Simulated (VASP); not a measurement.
Write the native input for VASP 6.6.1 that does the following.

```yaml
Task: single point
Functional: LDA
Potentials_or_basis: VASP PAW LDA potentials, release 64 (Li_sv, Nb_sv, O)
Cutoff: 520 eV
k_mesh: 6 × 6 × 6
Occupations: gaussian, width 0.05 eV
Spin: no spin polarisation
Dipole_correction: no
Further_INCAR_settings: ALGO = Normal; EDIFF = 1e-07; NBANDS = 45
```

The structure of LiNbO3 lies in POSCAR:

```
LiNbO3
1.0
    2.6536875227      1.4854305313      4.6648173701
   -2.4919947800      1.4854305313      4.5747679299
    0.0808463714     -2.9708610626      4.6197926500
Li Nb O
2 2 6
Direct
    0.3567148649      0.3567148649      0.3567148649
    0.6432851351      0.6432851351      0.6432851351
    0.1441165908      0.1441165908      0.1441165908
    0.8558834092      0.8558834092      0.8558834092
    0.5602157378      0.9564037177      0.2200141155
    0.2200141155      0.5602157378      0.9564037177
    0.9564037177      0.2200141155      0.5602157378
    0.4397842622      0.0435962823      0.7799858845
    0.7799858845      0.4397842622      0.0435962823
    0.0435962823      0.7799858845      0.4397842622
```

This cell differs from its parent crystal: strain +0.0350 x Voigt [0, 0, 0, 0, 1, 0].

One way to write it, as run:

INCAR

```
SYSTEM = LiNbO3
  PREC = Accurate
  ENCUT = 520
  EDIFF = 1E-7
  ISMEAR = 0
  SIGMA = 0.05
  LREAL = .FALSE.
  LASPH = .TRUE.
  NELM = 100
  ALGO = Normal
  ISIF = 2
  LWAVE = .FALSE.
  LCHARG = .FALSE.
  GGA = CA
  NBANDS = 45
```

KPOINTS

```
Automatic mesh
0
G
  6 6 6
  0 0 0
```

Potentials or basis: VASP PAW LDA potentials, release 64 (Li_sv, Nb_sv, O).

Run with:

```console
$ cat potpaw_LDA.64/Li_sv/POTCAR potpaw_LDA.64/Nb_sv/POTCAR potpaw_LDA.64/O/POTCAR > POTCAR
$ mpirun -np 1 vasp_std > vasp.out
```

It gave:

| Property | Result |
| --- | --- |
| Largest force | 0.502 eV/Å |
| Band gap on the k mesh | 3.83 eV (least direct gap 3.87 eV) |

Caveat: the cell differs from its parent crystal (strain +0.0350 x Voigt [0, 0, 0, 0, 1, 0]).

Run time: 12 min on 1 thread of Intel(R) Xeon(R) Platinum 8375C CPU @ 2.90GHz (Ice Lake), on a shared host, peak memory 0.5 GiB.
